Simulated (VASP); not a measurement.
# Sc2Al (Cmcm) in VASP: single point with PBE

Aim: the single point of Sc2Al with PBE.

Program: VASP 6.6.1. These are calculated values, not measurements. Logs are shortened: lines on timing, memory, paths and dates and some standing lists are left out, and cuts for length are marked.

## Step 1: The cell of the first run

The structure is orthorhombic, space group Cmcm (No. 63). The conventional cell has a = 2.924 Å, b = 15.192 Å, c = 4.730 Å, α = 90.00°, β = 90.00°, γ = 90.00°. Within 3.8 Å of Sc (site symmetry m2m) lie 10 Sc at 2.91 to 2.92 Å and 2 Al at 2.92 Å. Within 3.8 Å of Sc (site symmetry m2m) lie 8 Sc at 2.91 to 2.92 Å and 4 Al at 2.91 to 2.92 Å. Al (site symmetry m2m) has 6 Sc at 2.91 to 2.92 Å and 6 Al at 2.91 to 2.92 Å within 3.8 Å.

## Step 2: Single point, PBE

The input, INCAR:

```
  PREC = Accurate
  ENCUT = 520
  EDIFF = 1E-7
  ISMEAR = 0
  SIGMA = 0.1
  LREAL = False
  LASPH = True
  NELM = 60
  ALGO = Fast
  ISIF = 2
  LWAVE = False
  LCHARG = True
  GGA = PE
  LELF = True
  LVHAR = True
  NBANDS = 34
```

The input, KPOINTS:

```
regular mesh
0
Gamma
  6 6 4
```

The input, POSCAR:

```
Sc2Al
1.0
    1.4618989700     -7.5962498600      0.0000000000
    1.4618989700      7.5962498600      0.0000000000
    0.0000000000      0.0000000000      4.7301495800
Sc Al
4 2
Direct
    0.9444444400      0.0555555600      0.2500000000
    0.6111111100      0.3888888900      0.2500000000
    0.3888888900      0.6111111100      0.7500000000
    0.0555555600      0.9444444400      0.7500000000
    0.2777777800      0.7222222200      0.2500000000
    0.7222222200      0.2777777800      0.7500000000
```

Potentials or basis: VASP PAW PBE potentials, release 64 (Sc_sv, Al).

Run with:

```console
$ cat potpaw_PBE.64/Sc_sv/POTCAR potpaw_PBE.64/Al/POTCAR > POTCAR
$ mpirun -np 1 vasp_std > vasp.out
```

OUTCAR:

```text
PREC = Accurate
   ENCUT = 520
   EDIFF = 1E-7
   ISMEAR = 0
   LREAL = False
   LASPH = True
   NELM = 60
   ISIF = 2
   GGA = PE

 ion  position               nearest neighbor table
   1  0.944  0.056  0.250-   3 2.91   3 2.91   3 2.91   3 2.91   4 2.91   4 2.91   5 2.92   5 2.92
                             2 2.92   2 2.92
   2  0.611  0.389  0.250-   4 2.91   4 2.91   4 2.91   4 2.91   6 2.91   6 2.91   5 2.92   5 2.92
                             1 2.92   1 2.92
   3  0.389  0.611  0.750-   1 2.91   1 2.91   1 2.91   1 2.91   5 2.91   5 2.91   6 2.92   6 2.92
                             4 2.92   4 2.92
   4  0.056  0.944  0.750-   2 2.91   2 2.91   2 2.91   2 2.91   1 2.91   1 2.91   6 2.92   6 2.92
                             3 2.92   3 2.92
   5  0.278  0.722  0.250-   3 2.91   3 2.91   6 2.91   6 2.91   6 2.91   6 2.91   1 2.92   1 2.92
                             2 2.92   2 2.92
   6  0.722  0.278  0.750-   2 2.91   2 2.91   5 2.91   5 2.91   5 2.91   5 2.91   4 2.92   4 2.92
                             3 2.92   3 2.92

  LATTYP: Found a base centered orthorhombic cell.
 ALAT       =     2.9237979400
 B/A-ratio  =     5.1961524126
 C/A-ratio  =     1.6178100119

  Lattice vectors:

 A1 = (   1.4618989700,  -7.5962498600,   0.0000000000)
 A2 = (   1.4618989700,   7.5962498600,   0.0000000000)
 A3 = (   0.0000000000,   0.0000000000,   4.7301495800)

Analysis of symmetry for initial positions (statically):
=====================================================================
 Subroutine PRICEL returns:
 Original cell was already a primitive cell.

 Routine SETGRP: Setting up the symmetry group for a
 base centered orthorhombic supercell.

 Subroutine GETGRP returns: Found  8 space group operations
 (whereof  4 operations were pure point group operations)
 out of a pool of  8 trial point group operations.

The static configuration has the point symmetry C_2h.
 The point group associated with its full space group is D_2h.

Analysis of symmetry for dynamics (positions and initial velocities):
=====================================================================
 Subroutine PRICEL returns:
 Original cell was already a primitive cell.

 Routine SETGRP: Setting up the symmetry group for a
 base centered orthorhombic supercell.

 Subroutine GETGRP returns: Found  8 space group operations
 (whereof  4 operations were pure point group operations)
 out of a pool of  8 trial point group operations.

The dynamic configuration has the point symmetry C_2h.
 The point group associated with its full space group is D_2h.

 Subroutine INISYM returns: Found  8 space group operations
 (whereof  4 operations are pure point group operations),
 and found     1 'primitive' translations

----------------------------------------------------------------------------------------

                                     Primitive cell

  volume of cell :     105.0561

  direct lattice vectors                    reciprocal lattice vectors
     1.461898970 -7.596249860  0.000000000     0.342020899 -0.065821953  0.000000000
     1.461898970  7.596249860  0.000000000     0.342020899  0.065821953  0.000000000
     0.000000000  0.000000000  4.730149580     0.000000000  0.000000000  0.211409805

  length of vectors
     7.735642219  7.735642219  4.730149580     0.348297035  0.348297035  0.211409805

  position of ions in fractional coordinates (direct lattice)
     0.944444440  0.055555560  0.250000000
     0.611111110  0.388888890  0.250000000
     0.388888890  0.611111110  0.750000000
     0.055555560  0.944444440  0.750000000
     0.277777780  0.722222220  0.250000000
     0.722222220  0.277777780  0.750000000

  ion indices of the primitive-cell ions
   primitive index   ion index
                 1           1
                 2           2
                 3           3
                 4           4
                 5           5
                 6           6

----------------------------------------------------------------------------------------

 KPOINTS: regular mesh

Automatic generation of k-mesh.
 Grid dimensions read from file:
 generate k-points for:    6    6    4

 Generating k-lattice:

  Cartesian coordinates                     Fractional coordinates (reciprocal lattice)
     0.057003483 -0.010970325  0.000000000     0.166666667  0.000000000  0.000000000
     0.057003483  0.010970325  0.000000000     0.000000000  0.166666667  0.000000000
     0.000000000  0.000000000  0.052852451     0.000000000  0.000000000  0.250000000

  Length of vectors
     0.058049506  0.058049506  0.052852451

  Shift w.r.t. Gamma in fractional coordinates (k-lattice)
     0.000000000  0.000000000  0.000000000

 Subroutine IBZKPT returns following result:
 ===========================================

 Found     39 irreducible k-points:

 Following reciprocal coordinates:
            Coordinates               Weight
  0.000000  0.000000  0.000000      1.000000
  0.166667  0.000000  0.000000      4.000000
  0.333333 -0.000000  0.000000      4.000000
  0.500000  0.000000  0.000000      2.000000
  0.166667  0.166667  0.000000      2.000000
  0.333333  0.166667  0.000000      4.000000
[... 16 lines left out ...]
  0.333333  0.333333  0.250000      4.000000
  0.500000  0.333333  0.250000      8.000000
 [... further k-points ...]
   k-points           NKPTS =     39   k-points in BZ     NKDIM =     39   number of bands    NBANDS=     34
   number of dos      NEDOS =    301   number of ions     NIONS =      6
   total plane-waves  NPLWV = 129600
   dimension x,y,z NGX =    60 NGY =   60 NGZ =   36
   dimension x,y,z NGXF=   120 NGYF=  120 NGZF=   72
   ions per type =               4   2
   NGX,Y,Z   is equivalent  to a cutoff of  12.89, 12.89, 12.65 a.u.
   NGXF,Y,Z  is equivalent  to a cutoff of  25.79, 25.79, 25.31 a.u.
 SYSTEM =  unknown system
   PREC   = accura    normal or accurate (medium, high low for compatibility)
   ISTART =      0    job   : 0-new  1-cont  2-samecut
   ICHARG =      2    charge: 1-file 2-atom 10-const
   ISPIN  =      1    spin polarized calculation?
   LNONCOLLINEAR =      F non collinear calculations
   LSORBIT =      F    spin-orbit coupling
   LASPH  =      T    aspherical Exc in radial PAW
   ENCUT  =  520.0 eV  38.22 Ry    6.18 a.u.  14.38 14.38  8.79*2*pi/ulx,y,z
   NELM   =     60;   NELMIN=  2; NELMDL= -5     # of ELM steps
   EDIFF  = 0.1E-06   stopping-criterion for ELM
   LREAL  =      F    real-space projection
   EDIFFG = 0.1E-05   stopping-criterion for IOM
   NSW    =      0    number of steps for IOM
   IBRION =     -1    ionic relax: 0-MD 1-quasi-New 2-CG
   NFREE  =      0    steps in history (QN), initial steepest desc. (CG)
   ISIF   =      2    stress and relaxation
   ISYM   =      2    0-nonsym 1-usesym 2-fastsym
   POTIM  = 0.5000    time-step for ionic-motion
   TEBEG  =    0.0;   TEEND  =   0.0 temperature during run
   PSTRESS=    0.0 pullay stress
   NELECT =      50.0000    total number of electrons
   NUPDOWN=      -1.0000    fix difference up-down
   EMIN   =  10.00;   EMAX   =-10.00  energy-range for DOS
   EFERMI =   0.00;   METHOD = LEGACY
   ISMEAR =     0;   SIGMA  =   0.10  broadening in eV -4-tet -1-fermi 0-gaus
   EFERMI_NEDOS =   21; number of points for ismear=-14 and -15
   IALGO  =     68    algorithm
   IMIX   =      4    mixing-type and parameters
     AMIX     =   0.40;   BMIX     =  1.00
     AMIX_MAG =   1.60;   BMIX_MAG =  1.00
  volume/ion in A,a.u.               =      17.51       118.16
  Fermi-wavevector in a.u.,A,eV,Ry     =   1.278177  2.415404 22.228335  1.633737
  Thomas-Fermi vector in A             =   2.410735
   LORBIT       =      0    0 simple, 1 ext, 2 COOP (PROOUT), +10 PAW based schemes
   GGA     = PE    functional components
   LHFCALC =     F    Hartree Fock is set to
   AEXX    =    0.0000 exact exchange contribution
   IVDW    =     0    specifies the selected vdW correction
   LEPSILON=     F    determine dielectric tensor
   LRPA    =     F    only Hartree local field effects (RPA)
 non-spin polarized calculation
 RMM-DIIS sequential band-by-band and
 Gauss-broadening in eV      SIGMA  =   0.10
  energy-cutoff  :      520.00
  volume of cell :      105.06
 maximum number of plane-waves:      2869
 NGX is ok and might be reduce to    60
   NGX = 29   NGY = 29   NGZ = 17

 number of electron      49.9999998 magnetization

 Free energy of the ion-electron system (eV)
  ---------------------------------------------------
  ext. energy  EPLUGINS =         0.00000000
  ---------------------------------------------------
  free energy    TOTEN  =       -31.79349032 eV

  energy without entropy =      -31.77642758  energy(sigma->0) =      -31.78495895

 E-fermi :   6.3724     XC(G=0): -10.8931

 val. band max:        6.3667419772   @ k =   0.3333  -0.0000   0.5000
 cond. band min:       6.3908320299   @ k =   0.1667   0.1667   0.5000
 fundamental gap:      0.0240900527
 Fermi energy:         6.3724476733

 k-point     1 :       0.0000    0.0000    0.0000
  band No.  band energies     occupation
      1     -42.4268      2.00000
      2     -42.3664      2.00000
      3     -42.1508      2.00000
      4     -42.1278      2.00000
      5     -21.5537      2.00000
      6     -21.3426      2.00000
[... 26 lines left out ...]
     33       8.9898      0.00000
     34       9.0707      0.00000

 k-point     2 :       0.1667    0.0000    0.0000
  band No.  band energies     occupation
      1     -42.3947      2.00000
      2     -42.3455      2.00000
      3     -42.1449      2.00000
      4     -42.1112      2.00000
      5     -21.4807      2.00000
      6     -21.2864      2.00000
[... 26 lines left out ...]
     33       8.8779      0.00000
     34       8.9981      0.00000
[... 775 lines left out ...]
     33       8.8552      0.00000
     34       9.2524      0.00000

 k-point    24 :       0.5000    0.3333    0.2500
  band No.  band energies     occupation
      1     -42.3763      2.00000
      2     -42.3409      2.00000
      3     -42.1515      2.00000
      4     -42.1284      2.00000
      5     -21.4020      2.00000
      6     -21.3545      2.00000
[... 26 lines left out ...]
     33       8.4769      0.00000
     34       8.7676      0.00000

 [... further k-points ...]

------------------------ aborting loop because EDIFF is reached ----------------------------------------

  FORCE on cell =-STRESS in cart. coord.  units (eV):
  Direction    XX          YY          ZZ          XY          YZ          ZX
  --------------------------------------------------------------------------------------
  -------------------------------------------------------------------------------------
  Total       15.3101767     13.0264640     10.0692439      0.0000000      0.0000000      0.0000000
  in kB      233.4905533    198.6623899    153.5627822      0.0000000      0.0000000      0.0000000
  external PRESSURE =     195.2385751 kB  Pullay stress =       0.0000000 kB

 VOLUME and BASIS-vectors are now :
 -----------------------------------------------------------------------------
  energy-cutoff  :      520.00
  volume of cell :      105.06
      direct lattice vectors                 reciprocal lattice vectors
     1.461898970 -7.596249860  0.000000000     0.342020899 -0.065821953  0.000000000
     1.461898970  7.596249860  0.000000000     0.342020899  0.065821953  0.000000000
     0.000000000  0.000000000  4.730149580     0.000000000  0.000000000  0.211409805

 POSITION                                       TOTAL-FORCE (eV/Angst)
 -----------------------------------------------------------------------------------
      1.46190     -6.75222      1.18254         0.000000      0.493724     -0.000000
      1.46190     -1.68806      1.18254         0.000000     -0.730118     -0.000000
      1.46190      1.68806      3.54761         0.000000      0.730118      0.000000
      1.46190      6.75222      3.54761         0.000000     -0.493724     -0.000000
      1.46190      3.37611      1.18254         0.000000      0.170919     -0.000000
      1.46190     -3.37611      3.54761         0.000000     -0.170919     -0.000000
 -----------------------------------------------------------------------------------
    total drift:                                0.000000     -0.000000      0.000000

  FREE ENERGIE OF THE ION-ELECTRON SYSTEM (eV)
  ---------------------------------------------------
  free  energy   TOTEN  =       -31.7934903189 eV

  energy  without entropy=      -31.7764275823  energy(sigma->0) =      -31.78495895
```

Run time: 6.9 min. Hardware: 1 thread of Intel Xeon Platinum 8375C at 2.90GHz (Ice Lake), shared host; peak memory 0.39 GiB.

What came out:

| Quantity | Value |
| --- | --- |
| Free energy | -31.7935 eV |
| Pressure | 19.5 GPa |
| Largest force | 0.730 eV/Å |
| Band gap on the k mesh | zero (bands 25 and 26 overlap by 1.02 eV) |

Forces on the atoms (eV/Å):
```
Sc   0.000  0.494  0.000
Sc   0.000 -0.730  0.000
Sc   0.000  0.730  0.000
Sc   0.000 -0.494  0.000
Al   0.000  0.171  0.000
Al   0.000 -0.171  0.000
```

Caveat: the k points lie up to 0.36 Å⁻¹ apart, too coarse for converged energies and pressures of a metal.
